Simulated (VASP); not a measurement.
The system is P.

```
P
1.0
     2.42469    0.00000    0.00000
     0.00000    2.43854    0.00000
    -0.02031    0.00000    4.85243
P
2
Direct
  0.00000 0.00000 0.25057
  0.00000 0.00000 0.74943
```

This isn't the form of P at room conditions, which is orthorhombic.

Base run:

- Program: VASP 6.6.1
- Functional: PBE
- Potentials or basis: VASP PAW PBE potentials, release 64 (P)
- Cutoff: 520 eV
- k mesh: 18 × 18 × 10
- Occupations: fermi-dirac, width 0.3 eV
- Spin: no spin polarisation

Its results: band gap on the k mesh zero (bands 5 and 6 overlap by 10.12 eV); pressure 2.7 GPa; largest force 0.012 eV/Å.

Task: The run is repeated on the same cell with these changes: occupations from fermi-dirac, width 0.3 eV to methfessel-paxton, width 0.2 eV. What comes out?

Result: Band gap on the k mesh zero (bands 5 and 6 overlap by 10.12 eV); pressure 2.3 GPa; largest force 0.004 eV/Å.

Caveats: so wide a smearing shifts energies and pressures (at least some runs).

Cost: of two timed runs behind this (PBE single point; inputs of 2 atoms), the shorter took 81 s of wall time and the longer 88 s, on one MPI rank of Intel Xeon 6975P-C (Granite Rapids). Launch command: `mpirun -np 1 vasp_std > vasp.out`. The hosts were shared, so the times are rough.
